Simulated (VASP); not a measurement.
A run of VASP 6.6.1 is set up as follows.

Contents of INCAR:

```
PREC = Accurate
ENCUT = 500
EDIFF = 1E-6
ISMEAR = 0
SIGMA = 0.15
LREAL = False
LASPH = True
NELM = 120
ALGO = Normal
ISIF = 2
LWAVE = False
LCHARG = True
GGA = PE
LELF = True
LVHAR = True
NBANDS = 39
GGA_COMPAT = False
```

File KPOINTS:

```
regular mesh
0
Gamma
  3 3 3
```

The input POSCAR:

```
Y2GeS4
1.0
   -3.2704777985      3.2704777985      3.4391235191
    3.2704777985     -3.2704777985      3.4391235191
    3.2704777985      3.2704777985     -3.4391235191
Y Ge S
2 1 4
Direct
    0.5000000000      0.0000000000      0.5000000000
    0.0000000000      0.5000000000      0.5000000000
    0.0000000000      0.0000000000      0.0000000000
    0.5000000000      0.5000000000      0.5000000000
    0.0000000000      0.0000000000      0.5000000000
    0.5000000000      0.0000000000      0.0000000000
    0.0000000000      0.5000000000      0.0000000000
```

Potentials or basis: VASP PAW PBE potentials, release 64 (Y_sv, Ge_d, S).

Command:

```console
$ cat potpaw_PBE.64/Y_sv/POTCAR potpaw_PBE.64/Ge_d/POTCAR potpaw_PBE.64/S/POTCAR > POTCAR
$ mpirun -np 1 vasp_std > vasp.out
```

Task: Estimate the pressure.

Result: 0.4 GPa.

Task: Estimate the band gap on the k mesh.

Result: 0.27 eV (least direct gap 0.97 eV).

Caveat: the k points lie up to 0.44 Å⁻¹ apart. A k mesh can miss the band edges.

Run time: the PBE single point behind this (7 atoms in its input) took 50 s of wall time on one MPI rank of Intel Xeon (Emerald Rapids). The host was shared, so the time is rough.
